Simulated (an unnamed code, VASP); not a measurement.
**IrO2 in VASP and in the unnamed code**

```
Ir O
1.0
     4.59544    0.00000    0.00000
     0.00000    4.59544    0.00000
     0.00000    0.00000    3.19532
Ir O
2 4
Direct
  0.00000 0.00000 0.00000
  0.50000 0.50000 0.50000
  0.30822 0.30822 0.00000
  0.19178 0.80822 0.50000
  0.69178 0.69178 0.00000
  0.80822 0.19178 0.50000
```

Alike in both runs: task single point; functional revPBE; k mesh 8 × 8 × 12; occupations gaussian, width 0.1 eV; no spin polarisation.

```csv
,VASP,unnamed code
version,VASP 6.6.1,unnamed code
potentials or method,"VASP PAW PBE potentials, release 64 (Ir, O)","scalar-relativistic, plane waves, PAW"
plane-wave cutoff (eV),600,420
valence electrons in the cell,42,58
```

The unnamed code gave:

```
gap on the k mesh at the Fermi level (eV)                     : none
pressure (GPa)                                                : -4.5
traceless stress, the component that is largest in VASP (GPa) : 0.59
rms of the force components (eV/Å)                            : 0.019
```

Task: What did VASP give for the same quantities?

Result: gap on the k mesh at the Fermi level (eV): none; pressure (GPa): -2.8; traceless stress, the component that is largest in VASP (GPa): 1.07; rms of the force components (eV/Å): 0.024.

VASP's potentials were made for PBE, not for revPBE. Atom by atom the forces differ by 0.005 eV/Å (rms over components). A gap of «none» marks a metal or a gap that the smearing closes. VASP's potentials hold 42 valence electrons a cell and the unnamed code's 58, so a difference there can come from the potentials and not from the codes.

Spin-orbit coupling is off throughout.

Run times:

- unnamed code: 6.2 s of wall time on 2 threads of an Arm Neoverse V1, started by `dft run input.yaml --threads 2 --pin off --max-ram 5120MiB --backend cpu --events-out ev --progress --plain --runs-dir out`.

Each run was timed once on a host shared with other jobs, which can slow it. A time includes anything else that the run computed. The unnamed code was a development build.
